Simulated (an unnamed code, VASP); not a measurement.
Two plane-wave programs on In2Se

```
Se In
1.0
     0.00000    3.69183    3.69183
     3.69183    0.00000    3.69183
     3.69183    3.69183    0.00000
Se In
1 2
Direct
  0.00000 0.00000 0.00000
  0.25000 0.25000 0.25000
  0.75000 0.75000 0.75000
```

Alike in both runs: functional PBE; k mesh 11 × 11 × 11; occupations fermi-dirac, width 0.05 eV; no spin polarisation.

The unnamed code relaxed the structure, and its values are those at the end. VASP's run is a single point on that final structure, the one shown.

```csv
,VASP,unnamed code
version,VASP 6.6.1,unnamed code
potentials or method,"VASP PAW PBE potentials, release 64 (Se, In_d)","PAW with the unnamed code's default frozen-core files, scalar-relativistic"
plane-wave cutoff (eV),520,420
valence electrons in the cell,32,42
```

```csv
,VASP,unnamed code,unnamed code less VASP
pressure (GPa),0.0,0.0,+0.01
```

With one functional, cell and mesh, what is left measures potentials, basis and numerics. VASP's potentials hold 32 valence electrons a cell and the unnamed code's 42, so a difference there can come from the potentials and not from the codes.
